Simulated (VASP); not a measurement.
A run of VASP 6.6.1:

Contents of POSCAR:

```
Nb
1.0
    0.0000000000      1.8843456462      2.6644647437
    1.8843456462      0.0000000000      2.6644647437
    1.8843456462      1.8843456462      0.0000000000
Nb
1
Direct
    0.0000000000      0.0000000000      0.0000000000
```

INCAR.step1

```
PREC     = Accurate       # precision mode
ENCUT    = 520            # plane-wave cutoff, eV
ISMEAR   = 0              # smearing method
SIGMA    = 0.15           # smearing width, eV
LREAL    = F              # projectors in reciprocal space
LASPH    = T              # aspherical terms in the spheres
NELM     = 80             # most SCF steps
NBANDS   = 12             # bands
GGA      = PE             # functional
ALGO     = Normal         # electronic algorithm
EDIFF    = 1E-4           # SCF threshold, eV
LWAVE    = T              # write WAVECAR
LCHARG   = F              # write CHGCAR
```

File INCAR.step2:

```
PREC     = Accurate       # precision mode
ENCUT    = 520            # plane-wave cutoff, eV
EDIFF    = 1E-7           # SCF threshold, eV
ISMEAR   = 0              # smearing method
SIGMA    = 0.15           # smearing width, eV
LREAL    = F              # projectors in reciprocal space
LASPH    = T              # aspherical terms in the spheres
NELM     = 80             # most SCF steps
ALGO     = Normal         # electronic algorithm
ISIF     = 2              # what is computed and relaxed
LWAVE    = F              # write WAVECAR
LCHARG   = T              # write CHGCAR
METAGGA  = R2SCAN         # meta-GGA
LMIXTAU  = T            
LELF     = T              # ELF
LVHAR    = T            
NBANDS   = 12             # bands
ISTART   = 1
```

The input KPOINTS:

```
regular mesh
0
Gamma
  22 22 22
```

Potentials or basis: VASP PAW PBE potentials, release 64 (Nb_sv).

Command:

```sh
$ cat potpaw_PBE.64/Nb_sv/POTCAR > POTCAR
$ cp INCAR.step1 INCAR
$ mpirun -np 1 vasp_std > vasp.out
$ cp INCAR.step2 INCAR
$ mpirun -np 1 vasp_std > vasp.out
```

Hardware: 1 thread of Intel(R) Xeon(R) 6975P-C (Granite Rapids), with other jobs on the host.

Estimate the wall time of this run.

Run time: 7.7 min on 1 thread of Intel(R) Xeon(R) 6975P-C (Granite Rapids) (shared host), peak memory 0.29 GiB. Counts: k points 834.
